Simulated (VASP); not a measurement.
# Si3Sb2Te (Immm) in VASP: single point with PBE

Aim: the single point of Si3Sb2Te with PBE.

Everything below comes from runs of VASP 6.6.1. Logs are shortened: lines on timing, memory, paths and dates and some standing lists are left out, and cuts for length are marked.

### 1 The cell of the first run

It takes space group Immm (No. 71, orthorhombic). The conventional cell has a = 5.542 Å, b = 8.231 Å, c = 9.816 Å, α = 90.00°, β = 90.00°, γ = 90.00°. Si (site symmetry m2m) has 2 Sb at 2.57 Å and 1 Te at 2.69 Å and 1 Si at 2.85 Å within 3.4 Å. Within 3.7 Å of Si (site symmetry mmm) lie 2 Te at 2.77 Å and 2 Sb at 2.77 Å. Sb (site symmetry mm2) has 3 Si at 2.57 to 2.77 Å within 3.4 Å. Te (site symmetry mmm) has 4 Si at 2.69 to 2.77 Å within 3.5 Å.

The cell was generated, and may not be a known phase.

### 2 Single point, PBE

INCAR

```
PREC     = Accurate       # precision mode
ENCUT    = 500            # plane-wave cutoff, eV
EDIFF    = 1E-6           # SCF threshold, eV
ISMEAR   = 0              # smearing method
SIGMA    = 0.2            # smearing width, eV
LREAL    = F              # projectors in reciprocal space
LASPH    = T              # aspherical terms in the spheres
NELM     = 120            # most SCF steps
ALGO     = Normal         # electronic algorithm
ISIF     = 2              # what is computed and relaxed
LWAVE    = F              # write WAVECAR
LCHARG   = T              # write CHGCAR
GGA      = PE             # functional
LELF     = T              # ELF
LVHAR    = T            
NBANDS   = 23             # bands
GGA_COMPAT= F
```

KPOINTS

```
regular mesh
0
Gamma
  4 4 4
```

POSCAR

```
Si3Sb2Te
1.0
   -2.7708603931      4.1156522683      4.9078796298
    2.7708603931     -4.1156522683      4.9078796298
    2.7708603931      4.1156522683     -4.9078796298
Si Sb Te
3 2 1
Direct
    0.6729262452      0.0000000000      0.6729262452
    0.3270737548      0.0000000000      0.3270737548
    0.0000000000      0.5000000000      0.5000000000
    0.7176324350      0.2176324350      0.5000000000
    0.2823675650      0.7823675650      0.5000000000
    0.0000000000      0.0000000000      0.0000000000
```

Potentials or basis: VASP PAW PBE potentials, release 64 (Si, Sb, Te).

Run with:

```console
cat potpaw_PBE.64/Si/POTCAR potpaw_PBE.64/Sb/POTCAR potpaw_PBE.64/Te/POTCAR > POTCAR
mpirun -np 1 vasp_std > vasp.out
```

OUTCAR:

```text
PREC = Accurate
   ENCUT = 500
   EDIFF = 1E-6
   ISMEAR = 0
   LREAL = F
   LASPH = T
   NELM = 120
   ISIF = 2
   GGA = PE

 ion  position               nearest neighbor table
   1  0.673  0.000  0.673-   4 2.57   5 2.57   6 2.69   2 2.85
   2  0.327  0.000  0.327-   4 2.57   5 2.57   6 2.69   1 2.85
   3  0.000  0.500  0.500-   6 2.77   6 2.77   4 2.77   5 2.77
   4  0.718  0.218  0.500-   1 2.57   2 2.57   3 2.77
   5  0.282  0.782  0.500-   1 2.57   2 2.57   3 2.77
   6  0.000  0.000  0.000-   1 2.69   2 2.69   3 2.77   3 2.77

  LATTYP: Found a body centered orthorhombic cell.
 ALAT       =     5.5417207862
 B/A-ratio  =     1.4853336814
 C/A-ratio  =     1.7712475309

  Lattice vectors:

 A1 = (  -2.7708603931,   4.1156522683,   4.9078796298)
 A2 = (   2.7708603931,  -4.1156522683,   4.9078796298)
 A3 = (   2.7708603931,   4.1156522683,  -4.9078796298)

Analysis of symmetry for initial positions (statically):
=====================================================================
 Subroutine PRICEL returns:
 Original cell was already a primitive cell.

 Routine SETGRP: Setting up the symmetry group for a
 body centered orthorhombic supercell.

 Subroutine GETGRP returns: Found  8 space group operations
 (whereof  8 operations were pure point group operations)
 out of a pool of  8 trial point group operations.

The static configuration has the point symmetry D_2h.

Analysis of symmetry for dynamics (positions and initial velocities):
=====================================================================
 Subroutine PRICEL returns:
 Original cell was already a primitive cell.

 Routine SETGRP: Setting up the symmetry group for a
 body centered orthorhombic supercell.

 Subroutine GETGRP returns: Found  8 space group operations
 (whereof  8 operations were pure point group operations)
 out of a pool of  8 trial point group operations.

The dynamic configuration has the point symmetry D_2h.

 Subroutine INISYM returns: Found  8 space group operations
 (whereof  8 operations are pure point group operations),
 and found     1 'primitive' translations

----------------------------------------------------------------------------------------

                                     Primitive cell

  volume of cell :     223.8758

[... 88 lines left out ...]
   NELM   =    120;   NELMIN=  2; NELMDL= -5     # of ELM steps
   EDIFF  = 0.1E-05   stopping-criterion for ELM
   LREAL  =      F    real-space projection
   EDIFFG = 0.1E-04   stopping-criterion for IOM
   NSW    =      0    number of steps for IOM
   IBRION =     -1    ionic relax: 0-MD 1-quasi-New 2-CG
   NFREE  =      0    steps in history (QN), initial steepest desc. (CG)
   ISIF   =      2    stress and relaxation
   ISYM   =      2    0-nonsym 1-usesym 2-fastsym
   POTIM  = 0.5000    time-step for ionic-motion
   TEBEG  =    0.0;   TEEND  =   0.0 temperature during run
   PSTRESS=    0.0 pullay stress
   NELECT =      28.0000    total number of electrons
   NUPDOWN=      -1.0000    fix difference up-down
   EMIN   =  10.00;   EMAX   =-10.00  energy-range for DOS
   EFERMI =   0.00;   METHOD = LEGACY
   ISMEAR =     0;   SIGMA  =   0.20  broadening in eV -4-tet -1-fermi 0-gaus
   EFERMI_NEDOS =   21; number of points for ismear=-14 and -15
   IALGO  =     38    algorithm
   IMIX   =      4    mixing-type and parameters
     AMIX     =   0.40;   BMIX     =  1.00
     AMIX_MAG =   1.60;   BMIX_MAG =  1.00
  volume/ion in A,a.u.               =      37.31       251.80
  Fermi-wavevector in a.u.,A,eV,Ry     =   0.818701  1.547120  9.119586  0.670271
  Thomas-Fermi vector in A             =   1.929374
   LORBIT       =      0    0 simple, 1 ext, 2 COOP (PROOUT), +10 PAW based schemes
   GGA     = PE    functional components
   LHFCALC =     F    Hartree Fock is set to
   AEXX    =    0.0000 exact exchange contribution
   IVDW    =     0    specifies the selected vdW correction
   LEPSILON=     F    determine dielectric tensor
   LRPA    =     F    only Hartree local field effects (RPA)
 non-spin polarized calculation
 Gauss-broadening in eV      SIGMA  =   0.20
  energy-cutoff  :      500.00
  volume of cell :      223.88
 maximum number of plane-waves:      5706
 NGX is ok and might be reduce to    54

 number of electron      28.0000000 magnetization

 Free energy of the ion-electron system (eV)
  ---------------------------------------------------
  ext. energy  EPLUGINS =         0.00000000
  ---------------------------------------------------
  free energy    TOTEN  =       -22.62059944 eV

  energy without entropy =      -22.53541028  energy(sigma->0) =      -22.57800486

 E-fermi :   2.9658     XC(G=0):  -7.6408

 val. band max:        2.9419602427   @ k =   0.5000   0.0000   0.0000
 cond. band min:       2.9673692800   @ k =  -0.2500   0.2500  -0.0000
 fundamental gap:      0.0254090373
 Fermi energy:         2.9657778130

 k-point     1 :       0.0000    0.0000    0.0000
  band No.  band energies     occupation
      1      -9.3223      2.00000
      2      -7.4632      2.00000
      3      -6.2199      2.00000
      4      -4.4890      2.00000
      5      -4.4833      2.00000
      6      -1.7372      2.00000
[... 457 lines left out ...]
     22       7.0545      0.00000
     23       7.2168      0.00000

------------------------ aborting loop because EDIFF is reached ----------------------------------------

  FORCE on cell =-STRESS in cart. coord.  units (eV):
  Direction    XX          YY          ZZ          XY          YZ          ZX
  --------------------------------------------------------------------------------------
  -------------------------------------------------------------------------------------
  Total       -0.1171795      0.3383598      0.1384386      0.0000000      0.0000000      0.0000000
  in kB       -0.8386006      2.4214871      0.9907416      0.0000000      0.0000000      0.0000000
  external PRESSURE =       0.8578761 kB  Pullay stress =       0.0000000 kB

 VOLUME and BASIS-vectors are now :
 -----------------------------------------------------------------------------
  energy-cutoff  :      500.00
  volume of cell :      223.88
      direct lattice vectors                 reciprocal lattice vectors
    -2.770860393  4.115652268  4.907879630     0.000000000  0.121487426  0.101876989
     2.770860393 -4.115652268  4.907879630     0.180449366  0.000000000  0.101876989
     2.770860393  4.115652268 -4.907879630     0.180449366  0.121487426  0.000000000

 POSITION                                       TOTAL-FORCE (eV/Angst)
 -----------------------------------------------------------------------------------
      0.00000      5.53906      0.00000        -0.000000      0.033307     -0.000000
      0.00000      2.69224      0.00000        -0.000000     -0.033307     -0.000000
      2.77086      0.00000      0.00000        -0.000000     -0.000000     -0.000000
      0.00000      4.11565      2.13623         0.000000     -0.000000      0.066613
      2.77086      0.00000      2.77165        -0.000000     -0.000000     -0.066613
      0.00000      0.00000      0.00000        -0.000000     -0.000000     -0.000000
 -----------------------------------------------------------------------------------
    total drift:                               -0.000000     -0.000000     -0.000000

  FREE ENERGIE OF THE ION-ELECTRON SYSTEM (eV)
  ---------------------------------------------------
  free  energy   TOTEN  =       -22.6205994391 eV

  energy  without entropy=      -22.5354102771  energy(sigma->0) =      -22.57800486
```

stdout:

```text
POSCAR found type information on POSCAR SiSbTe
 POSCAR found :  3 types and       6 ions
 scaLAPACK will be used
 LDA part: xc-table for (Slater+PW92), standard interpolation
 POSCAR, INCAR and KPOINTS ok, starting setup
 FFT: planning ... GRIDC
 FFT: planning ... GRID_SOFT
 FFT: planning ... GRID
 WAVECAR not read
 entering main loop
```

It took 2.7 min on 1 thread of Intel Xeon 8481C, shared host; peak memory 0.44 GiB.

Results:

| Item | Value |
| --- | --- |
| Free energy | -22.6206 eV |
| Pressure | 0.1 GPa |
| Largest force | 0.067 eV/Å |
| Band gap on the k mesh | zero (bands 14 and 15 overlap by 0.41 eV) |

Forces in eV/Å, atoms in the order of the input:
```
Si   0.000  0.033  0.000
Si   0.000 -0.033  0.000
Si   0.000  0.000  0.000
Sb   0.000  0.000  0.067
Sb   0.000  0.000 -0.067
Te   0.000  0.000  0.000
```

Stress tensor (GPa, compression positive):
```
-0.08  0.00  0.00
 0.00  0.24  0.00
 0.00  0.00  0.10
```

Caveat: spin-orbit coupling is left out, which moves the levels of the heavy elements.

The gap in the log of VASP goes by the Fermi energy; the results here count the filled bands.